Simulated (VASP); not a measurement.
# SiO2 (P6_422) in VASP: notebook

The runs below take SiO2 through single point, with PBE.

Everything below comes from runs of VASP 6.6.1. Logs are shortened: lines on timing, memory, paths and dates and some standing lists are left out, and cuts for length are marked.

## (1) The cell of the first run

The structure is hexagonal, space group P6_422 (No. 181). The conventional cell has a = 5.120 Å, b = 5.120 Å, c = 5.596 Å, α = 90.00°, β = 90.00°, γ = 120.00°. Si (site symmetry 222) has 4 O at 1.63 Å within 2.2 Å. O (site symmetry 2) has 2 Si at 1.63 Å within 2.2 Å.

## (2) Single point, PBE

INCAR

```
SYSTEM = SiO2
PREC = Accurate
ENCUT = 520
EDIFF = 1E-6
ISMEAR = 0
SIGMA = 0.02
LREAL = .False.
LASPH = .True.
NELM = 60
ALGO = Normal
ISIF = 2
LWAVE = .False.
LCHARG = .False.
GGA = PE
NBANDS = 34
```

KPOINTS

```
regular mesh
0
Gamma
  6 6 4
  0 0 0
```

POSCAR

```
SiO2
1.0
    5.1202412773      0.0000000000      0.0000000000
   -2.5601206386      4.4342590196      0.0000000000
    0.0000000000      0.0000000000      5.5960303169
Si O
3 6
Direct
    0.0000000000      0.5000000000      0.3333333333
    0.5000000000      0.5000000000      0.6666666667
    0.5000000000      0.0000000000      0.0000000000
    0.5826949359      0.7913474679      0.8333333333
    0.7913474679      0.5826949359      0.5000000000
    0.7913474679      0.2086525321      0.1666666667
    0.4173050641      0.2086525321      0.8333333333
    0.2086525321      0.4173050641      0.5000000000
    0.2086525321      0.7913474679      0.1666666667
```

Potentials or basis: VASP PAW PBE potentials, release 64 (Si, O).

Launch:

```console
$ cat potpaw_PBE.64/Si/POTCAR potpaw_PBE.64/O/POTCAR > POTCAR
$ mpirun -np 1 vasp_std > vasp.out
```

OUTCAR:

```text
SYSTEM = SiO2
   PREC = Accurate
   ENCUT = 520
   EDIFF = 1E-6
   ISMEAR = 0
   LREAL = .False.
   LASPH = .True.
   NELM = 60
   ISIF = 2
   GGA = PE

 ion  position               nearest neighbor table
   1  0.000  0.500  0.333-   6 1.63   9 1.63   8 1.63   5 1.63
   2  0.500  0.500  0.667-   4 1.63   7 1.63   5 1.63   8 1.63
   3  0.500  0.000  0.000-   6 1.63   9 1.63   7 1.63   4 1.63
   4  0.583  0.791  0.833-   2 1.63   3 1.63
   5  0.791  0.583  0.500-   2 1.63   1 1.63
   6  0.791  0.209  0.167-   1 1.63   3 1.63
   7  0.417  0.209  0.833-   2 1.63   3 1.63
   8  0.209  0.417  0.500-   2 1.63   1 1.63
   9  0.209  0.791  0.167-   1 1.63   3 1.63

  LATTYP: Found a hexagonal cell.
 ALAT       =     5.1202412773
 C/A-ratio  =     1.0929231678

  Lattice vectors:

 A1 = (   5.1202412773,   0.0000000000,   0.0000000000)
 A2 = (  -2.5601206386,   4.4342590196,   0.0000000000)
 A3 = (   0.0000000000,   0.0000000000,   5.5960303169)

Analysis of symmetry for initial positions (statically):
=====================================================================
 Subroutine PRICEL returns:
 Original cell was already a primitive cell.

 Routine SETGRP: Setting up the symmetry group for a
 hexagonal supercell.

 Subroutine GETGRP returns: Found 12 space group operations
 (whereof  4 operations were pure point group operations)
 out of a pool of 24 trial point group operations.

The static configuration has the point symmetry D_2 .
 The point group associated with its full space group is D_6 .

Analysis of symmetry for dynamics (positions and initial velocities):
=====================================================================
 Subroutine PRICEL returns:
 Original cell was already a primitive cell.

 Routine SETGRP: Setting up the symmetry group for a
 hexagonal supercell.

 Subroutine GETGRP returns: Found 12 space group operations
 (whereof  4 operations were pure point group operations)
 out of a pool of 24 trial point group operations.

The dynamic configuration has the point symmetry D_2 .
 The point group associated with its full space group is D_6 .

 Subroutine INISYM returns: Found 12 space group operations
 (whereof  4 operations are pure point group operations),
 and found     1 'primitive' translations

----------------------------------------------------------------------------------------

                                     Primitive cell

  volume of cell :     127.0549

  direct lattice vectors                    reciprocal lattice vectors
     5.120241277  0.000000000  0.000000000     0.195303296  0.112758411  0.000000000
    -2.560120639  4.434259020  0.000000000     0.000000000  0.225516822  0.000000000
     0.000000000  0.000000000  5.596030317     0.000000000  0.000000000  0.178698103

  length of vectors
     5.120241277  5.120241277  5.596030317     0.225516822  0.225516822  0.178698103

  position of ions in fractional coordinates (direct lattice)
     0.000000000  0.500000000  0.333333333
     0.500000000  0.500000000  0.666666667
     0.500000000  0.000000000  0.000000000
     0.582694936  0.791347468  0.833333333
     0.791347468  0.582694936  0.500000000
     0.791347468  0.208652532  0.166666667
     0.417305064  0.208652532  0.833333333
     0.208652532  0.417305064  0.500000000
     0.208652532  0.791347468  0.166666667

  ion indices of the primitive-cell ions
   primitive index   ion index
                 1           1
                 2           2
                 3           3
                 4           4
                 5           5
                 6           6
                 7           7
                 8           8
                 9           9

----------------------------------------------------------------------------------------

 KPOINTS: regular mesh

Automatic generation of k-mesh.
 Grid dimensions read from file:
 generate k-points for:    6    6    4

 Generating k-lattice:

  Cartesian coordinates                     Fractional coordinates (reciprocal lattice)
     0.032550549  0.018793068  0.000000000     0.166666667  0.000000000  0.000000000
     0.000000000  0.037586137  0.000000000     0.000000000  0.166666667  0.000000000
     0.000000000  0.000000000  0.044674526     0.000000000  0.000000000  0.250000000

  Length of vectors
     0.037586137  0.037586137  0.044674526

  Shift w.r.t. Gamma in fractional coordinates (k-lattice)
     0.000000000  0.000000000  0.000000000

 Subroutine IBZKPT returns following result:
 ===========================================

 Found     21 irreducible k-points:

 Following reciprocal coordinates:
            Coordinates               Weight
  0.000000  0.000000  0.000000      1.000000
  0.166667 -0.000000  0.000000      6.000000
  0.333333  0.000000  0.000000      6.000000
  0.500000 -0.000000  0.000000      3.000000
  0.166667  0.166667  0.000000      6.000000
  0.333333  0.166667  0.000000     12.000000
[... 13 lines left out ...]
  0.333333  0.166667  0.500000     12.000000
  0.333333  0.333333  0.500000      2.000000
   k-points           NKPTS =     21   k-points in BZ     NKDIM =     21   number of bands    NBANDS=     34
   number of dos      NEDOS =    301   number of ions     NIONS =      9
   total plane-waves  NPLWV =  67200
   dimension x,y,z NGX =    40 NGY =   40 NGZ =   42
   dimension x,y,z NGXF=    80 NGYF=   80 NGZF=   84
   ions per type =               3   6
   NGX,Y,Z   is equivalent  to a cutoff of  12.99, 12.99, 12.48 a.u.
   NGXF,Y,Z  is equivalent  to a cutoff of  25.97, 25.97, 24.95 a.u.
 SYSTEM =  SiO2
   PREC   = accura    normal or accurate (medium, high low for compatibility)
   ISTART =      0    job   : 0-new  1-cont  2-samecut
   ICHARG =      2    charge: 1-file 2-atom 10-const
   ISPIN  =      1    spin polarized calculation?
   LNONCOLLINEAR =      F non collinear calculations
   LSORBIT =      F    spin-orbit coupling
   LASPH  =      T    aspherical Exc in radial PAW
   ENCUT  =  520.0 eV  38.22 Ry    6.18 a.u.   9.52  9.52 10.40*2*pi/ulx,y,z
   NELM   =     60;   NELMIN=  2; NELMDL= -5     # of ELM steps
   EDIFF  = 0.1E-05   stopping-criterion for ELM
   LREAL  =      F    real-space projection
   EDIFFG = 0.1E-04   stopping-criterion for IOM
   NSW    =      0    number of steps for IOM
   IBRION =     -1    ionic relax: 0-MD 1-quasi-New 2-CG
   NFREE  =      0    steps in history (QN), initial steepest desc. (CG)
   ISIF   =      2    stress and relaxation
   ISYM   =      2    0-nonsym 1-usesym 2-fastsym
   POTIM  = 0.5000    time-step for ionic-motion
   TEBEG  =    0.0;   TEEND  =   0.0 temperature during run
   PSTRESS=    0.0 pullay stress
   NELECT =      48.0000    total number of electrons
   NUPDOWN=      -1.0000    fix difference up-down
   EMIN   =  10.00;   EMAX   =-10.00  energy-range for DOS
   EFERMI =   0.00;   METHOD = LEGACY
   ISMEAR =     0;   SIGMA  =   0.02  broadening in eV -4-tet -1-fermi 0-gaus
   EFERMI_NEDOS =   21; number of points for ismear=-14 and -15
   IALGO  =     38    algorithm
   IMIX   =      4    mixing-type and parameters
     AMIX     =   0.40;   BMIX     =  1.00
     AMIX_MAG =   1.60;   BMIX_MAG =  1.00
  volume/ion in A,a.u.               =      14.12        95.27
  Fermi-wavevector in a.u.,A,eV,Ry     =   1.183472  2.236438 19.056408  1.400606
  Thomas-Fermi vector in A             =   2.319706
   LORBIT       =      0    0 simple, 1 ext, 2 COOP (PROOUT), +10 PAW based schemes
   GGA     = PE    functional components
   LHFCALC =     F    Hartree Fock is set to
   AEXX    =    0.0000 exact exchange contribution
   IVDW    =     0    specifies the selected vdW correction
   LEPSILON=     F    determine dielectric tensor
   LRPA    =     F    only Hartree local field effects (RPA)
 non-spin polarized calculation
 Gauss-broadening in eV      SIGMA  =   0.02
  energy-cutoff  :      520.00
  volume of cell :      127.05
 maximum number of plane-waves:      3465
 NGX is ok and might be reduce to    40
   NGX = 19   NGY = 19   NGZ = 21

 number of electron      47.9999981 magnetization

 Free energy of the ion-electron system (eV)
  ---------------------------------------------------
  ext. energy  EPLUGINS =         0.00000000
  ---------------------------------------------------
  free energy    TOTEN  =       -71.12496073 eV

  energy without entropy =      -71.12496073  energy(sigma->0) =      -71.12496073

 E-fermi :   0.4631     XC(G=0):  -8.5787

 val. band max:        0.2908333868   @ k =   0.5000  -0.0000   0.0000
 cond. band min:       5.8002158179   @ k =   0.0000   0.0000   0.0000
 fundamental gap:      5.5093824311
 Fermi energy:         0.4630687021

 k-point     1 :       0.0000    0.0000    0.0000
  band No.  band energies     occupation
      1     -18.9675      2.00000
      2     -17.5662      2.00000
      3     -17.5662      2.00000
      4     -16.9996      2.00000
      5     -16.9515      2.00000
      6     -16.9515      2.00000
[... 26 lines left out ...]
     33      13.0023      0.00000
     34      13.0023      0.00000

 k-point     2 :       0.1667   -0.0000    0.0000
  band No.  band energies     occupation
      1     -18.8965      2.00000
      2     -17.6651      2.00000
      3     -17.5613      2.00000
      4     -16.9965      2.00000
      5     -16.9604      2.00000
      6     -16.9571      2.00000
[... 26 lines left out ...]
     33      12.8075      0.00000
     34      13.2490      0.00000

 k-point     3 :       0.3333    0.0000    0.0000
  band No.  band energies     occupation
      1     -18.7056      2.00000
      2     -17.9138      2.00000
      3     -17.5513      2.00000
      4     -16.9906      2.00000
      5     -16.9746      2.00000
      6     -16.9686      2.00000
[... 26 lines left out ...]
     33      12.1886      0.00000
     34      12.5840      0.00000

 k-point     4 :       0.5000   -0.0000    0.0000
  band No.  band energies     occupation
      1     -18.5410      2.00000
      2     -18.1079      2.00000
      3     -17.5463      2.00000
      4     -16.9869      2.00000
      5     -16.9810      2.00000
      6     -16.9744      2.00000
[... 26 lines left out ...]
     33      11.9013      0.00000
     34      11.9911      0.00000

 k-point     5 :       0.1667    0.1667    0.0000
  band No.  band energies     occupation
      1     -18.7632      2.00000
      2     -17.8371      2.00000
      3     -17.5599      2.00000
      4     -16.9919      2.00000
      5     -16.9720      2.00000
      6     -16.9633      2.00000
[... 510 lines left out ...]
 k-point    19 :       0.1667    0.1667    0.5000
  band No.  band energies     occupation
      1     -18.5206      2.00000
      2     -18.3341      2.00000
      3     -17.3088      2.00000
      4     -16.9899      2.00000
      5     -16.9684      2.00000
      6     -16.9548      2.00000
[... 26 lines left out ...]
     33      11.8962      0.00000
     34      12.1623      0.00000

 k-point    20 :       0.3333    0.1667    0.5000
  band No.  band energies     occupation
      1     -18.5010      2.00000
      2     -18.1016      2.00000
      3     -17.6064      2.00000
      4     -17.0011      2.00000
      5     -16.9776      2.00000
      6     -16.9634      2.00000
[... 26 lines left out ...]
     33      11.3989      0.00000
     34      11.7770      0.00000

 k-point    21 :       0.3333    0.3333    0.5000
  band No.  band energies     occupation
      1     -18.4923      2.00000
      2     -17.8635      2.00000
      3     -17.8635      2.00000
      4     -17.0073      2.00000
      5     -16.9745      2.00000
      6     -16.9745      2.00000
[... 26 lines left out ...]
     33      11.6024      0.00000
     34      11.6712      0.00000

------------------------ aborting loop because EDIFF is reached ----------------------------------------

  FORCE on cell =-STRESS in cart. coord.  units (eV):
  Direction    XX          YY          ZZ          XY          YZ          ZX
  --------------------------------------------------------------------------------------
  -------------------------------------------------------------------------------------
  Total       -0.7618804     -0.7618804     -0.7251664     -0.0000000      0.0000000     -0.0000000
  in kB       -9.6073989     -9.6073989     -9.1444316     -0.0000000      0.0000000     -0.0000000
  external PRESSURE =      -9.4530764 kB  Pullay stress =       0.0000000 kB

 VOLUME and BASIS-vectors are now :
 -----------------------------------------------------------------------------
  energy-cutoff  :      520.00
  volume of cell :      127.05
      direct lattice vectors                 reciprocal lattice vectors
     5.120241277  0.000000000  0.000000000     0.195303296  0.112758411  0.000000000
    -2.560120639  4.434259020  0.000000000     0.000000000  0.225516822  0.000000000
     0.000000000  0.000000000  5.596030317     0.000000000  0.000000000  0.178698103

 POSITION                                       TOTAL-FORCE (eV/Angst)
 -----------------------------------------------------------------------------------
     -1.28006      2.21713      1.86534        -0.000000      0.000000      0.000000
      1.28006      2.21713      3.73069        -0.000000      0.000000     -0.000000
      2.56012      0.00000      0.00000        -0.000000      0.000000      0.000000
      0.95759      3.50904      4.66336        -0.010338     -0.005968      0.000000
      2.56012      2.58382      2.79802        -0.000000     -0.011937      0.000000
      3.51771      0.92522      0.93267        -0.010338      0.005968      0.000000
      1.60253      0.92522      4.66336         0.010338      0.005968      0.000000
      0.00000      1.85044      2.79802         0.000000      0.011937      0.000000
     -0.95759      3.50904      0.93267         0.010338     -0.005968     -0.000000
 -----------------------------------------------------------------------------------
    total drift:                               -0.000000      0.000000     -0.000001

  FREE ENERGIE OF THE ION-ELECTRON SYSTEM (eV)
  ---------------------------------------------------
  free  energy   TOTEN  =       -71.1249607274 eV

  energy  without entropy=      -71.1249607274  energy(sigma->0) =      -71.12496073
```

Run time: 1.8 min. Hardware: 1 thread of Intel Xeon Platinum 8259CL at 2.50GHz (Skylake/Cascade Lake), shared host; peak memory 0.26 GiB.

Results:

* Free energy: -71.1250 eV
* Pressure: -0.9 GPa
* Largest force: 0.012 eV/Å
* Band gap on the k mesh: 5.51 eV, indirect (least direct gap 5.70 eV)

Forces on the atoms (eV/Å):
```
Si   0.000  0.000  0.000
Si   0.000  0.000  0.000
Si   0.000  0.000  0.000
O   -0.010 -0.006  0.000
O    0.000 -0.012  0.000
O   -0.010  0.006  0.000
O    0.010  0.006  0.000
O    0.000  0.012  0.000
O    0.010 -0.006  0.000
```

## (3) Single point, PBE

INCAR

```
PREC = Accurate ; ENCUT = 600
EDIFF = 1E-6 ; ISMEAR = 0
SIGMA = 0.01 ; LREAL = F
LASPH = T ; NELM = 120
ALGO = Normal ; ISIF = 2
LWAVE = F ; LCHARG = F
GGA = PE ; NBANDS = 91
GGA_COMPAT = F
```

KPOINTS

```
Automatic mesh
0
Gamma
  2 2 2
  0.5 0.5 0.5
```

POSCAR

```
SiO2
1.0
   -5.1053779280      0.0000000000      5.5850467967
    2.5526889640     -4.4213869816      5.5850467967
    2.5526889640      4.4213869816      5.5850467967
Si O
9 18
Direct
    0.2777777778      0.7777777778      0.2777777778
    0.6111111111      0.1111111111      0.6111111111
    0.9444444444      0.4444444444      0.9444444444
    0.0555555556      0.0555555556      0.5555555556
    0.3888888889      0.3888888889      0.8888888889
    0.7222222222      0.7222222222      0.2222222222
    1.0000000000      0.5000000000      0.5000000000
    0.3333333333      0.8333333333      0.8333333333
    0.6666666667      0.1666666667      0.1666666667
    0.1524641472      0.9444444444      0.7364247417
    0.4857974806      0.2777777778      0.0697580750
    0.8191308139      0.6111111111      0.4030914083
    0.8333333333      0.0413530361      0.6253136306
    0.1666666667      0.3746863694      0.9586469639
    0.5000000000      0.7080197028      0.2919802972
    0.5969085917      0.1808691861      0.3888888889
    0.9302419250      0.5142025194      0.7222222222
    0.2635752583      0.8475358528      0.0555555556
    0.0697580750      0.2777777778      0.4857974806
    0.4030914083      0.6111111111      0.8191308139
    0.7364247417      0.9444444444      0.1524641472
    0.1666666667      0.9586469639      0.3746863694
    0.5000000000      0.2919802972      0.7080197028
    0.8333333333      0.6253136306      0.0413530361
    0.1808691861      0.5969085917      0.3888888889
    0.5142025194      0.9302419250      0.7222222222
    0.8475358528      0.2635752583      0.0555555556
```

Potentials or basis: VASP PAW PBE potentials, release 64 (Si, O).

Launch:

```console
$ cat potpaw_PBE.64/Si/POTCAR potpaw_PBE.64/O/POTCAR > POTCAR
$ mpirun -np 1 vasp_std > vasp.out
```

It took 2.2 min on 1 thread of Intel Xeon Platinum 8259CL at 2.50GHz (Skylake/Cascade Lake), shared host; peak memory 0.52 GiB.

It converged, with:

| Property | Result |
| --- | --- |
| Free energy | -213.4494 eV |
| Pressure | -0.2 GPa |
| Largest force | 0.015 eV/Å |
| Band gap on the k mesh | 6.17 eV |

Forces in eV/Å, atoms in the order of the input:
```
Si   0.000  0.000  0.000
Si   0.000  0.000  0.000
Si   0.000  0.000  0.000
Si   0.000  0.000  0.000
Si   0.000  0.000  0.000
Si   0.000  0.000  0.000
Si   0.000  0.000  0.000
Si   0.000  0.000  0.000
Si   0.000  0.000  0.000
O   -0.013 -0.008  0.000
O   -0.013 -0.008  0.000
O   -0.013 -0.008  0.000
O    0.000 -0.015  0.000
O    0.000 -0.015  0.000
O    0.000 -0.015  0.000
O   -0.013  0.007  0.000
O   -0.013  0.007  0.000
O   -0.013  0.007  0.000
O    0.013  0.007  0.000
O    0.013  0.007  0.000
O    0.013  0.007  0.000
O    0.000  0.015  0.000
O    0.000  0.015  0.000
O    0.000  0.015  0.000
O    0.013 -0.008  0.000
O    0.013 -0.008  0.000
O    0.013 -0.008  0.000
```

Levels at points of the mesh, in eV from the valence-band top:
```tsv
k point	band 68	band 69	band 70	band 71	band 72	band 73	band 74	band 75	band 76	band 77
(0.25, 0.25, 0.25)	-0.41	-0.40	-0.05	-0.01	0.00	6.17	8.26	8.41	8.45	8.61
```
